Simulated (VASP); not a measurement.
The system is ZrS2.

```
Zr S
1.0
     1.82034    1.02906    6.17279
    -1.82034    1.02906    6.17279
     0.00000   -2.05812    6.17279
Zr S
1 2
Direct
  0.99881 0.99881 0.00204
  0.41847 0.41847 0.41526
  0.24938 0.24938 0.24936
```

This cell differs from its parent crystal: uniaxial x strain +2.1%.

Base run:

| Property | Result |
| --- | --- |
| Program | VASP 6.6.1 |
| Functional | PBE |
| Potentials or basis | VASP PAW PBE potentials, release 64 (Zr_sv, S) |
| Cutoff | 520 eV |
| k mesh | 8 × 8 × 8 |
| Occupations | fermi-dirac, width 0.02 eV |
| Spin | no spin polarisation |

Its results: band gap on the k mesh 0.15 eV (least direct gap 0.97 eV); pressure -0.1 GPa; largest force 0.040 eV/Å.

Task: The run is repeated on the same cell with these changes: functional from PBE to r2SCAN; further incar settings from ALGO = Normal; EDIFF = 1e-07; NBANDS = 19 to ALGO = Normal; EDIFF = 1e-06; NBANDS = 19. What comes out?

Result: Band gap on the k mesh 0.42 eV (least direct gap 1.24 eV); pressure -0.7 GPa; largest force 0.052 eV/Å.

Caveats: semilocal functionals underestimate gaps, and a narrow one can read as zero; the PAW data sets were made with another functional, which shifts forces and pressure a little (at least some runs).

A k mesh can miss the band edges.

Wall times with 3 atoms in the input: PBE single point, 6.5 min; r2SCAN single point, 23 min. They ran on one MPI rank of Intel Xeon Platinum 8124M (Skylake/Cascade Lake). Launch command: `mpirun -np 1 vasp_std > vasp.out`. This isn't a like-for-like benchmark. The hosts were shared, so the times are rough.
